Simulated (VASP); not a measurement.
Runs of VASP 6.6.1 on GaN. It takes space group Fm-3m (No. 225, cubic). The conventional cell has a = 4.217 Å, b = 4.217 Å, c = 4.217 Å, α = 90.00°, β = 90.00°, γ = 90.00°. Ga (site symmetry m-3m) has 6 N at 2.11 Å within 2.8 Å. Within 2.8 Å of N (site symmetry m-3m) lie 6 Ga at 2.11 Å. 

| level | k mesh | cutoff (eV) | smearing | grid for exact exchange (PRECFOCK) | share of exact exchange | screening parameter | gap on the mesh (eV) | pressure (GPa) |
| --- | --- | --- | --- | --- | --- | --- | --- | --- |
| PBE | 8 × 8 × 8 | 600 | methfessel-paxton 0.2 eV | - | - | - | 0.65 | 8.9 |
| PBE | 8 × 8 × 8 | 600 | gaussian 0.2 eV | - | - | - | 0.65 | 8.9 |
| HSE06 | 4 × 4 × 4 | 520 | gaussian 0.01 eV | Normal | 0.25 | 0.2079 1/Å | (a) | -0.9 |
| PBE | 4 × 4 × 4 | 600 | gaussian 0.01 eV | - | - | - | 0.72 | 8.2 |
| PBE | 8 × 8 × 8 | 600 | methfessel-paxton 0.05 eV | - | - | - | 0.65 | 8.9 |

Alike in all rows: task single point; potentials or basis VASP PAW PBE potentials, release 64 (Ga_d, N); no spin polarisation; cell as given.

**Question.** Estimate the missing entries.

**Answer.** (a) 2.10.

Caveats: some runs use coarse meshes; the structure was generated, so it needn't be the stable form of GaN; the cell stands under pressure (at least some runs); the PAW data sets were made with another functional, which shifts forces and pressure a little (at least some runs).

A k mesh can miss the band edges, and the runs leave out spin-orbit coupling on Ga.

Wall-clock times with 2 atoms in the input: PBE single point (4 runs), 3 to 5.6 s each; HSE06 single point, 2.7 min. They ran on one MPI rank of Intel Xeon Platinum 8488C (Sapphire Rapids). Launch command: `mpirun -np 1 vasp_std > vasp.out`. Each time covers all that its run computed. The hosts were shared, so the times are rough.
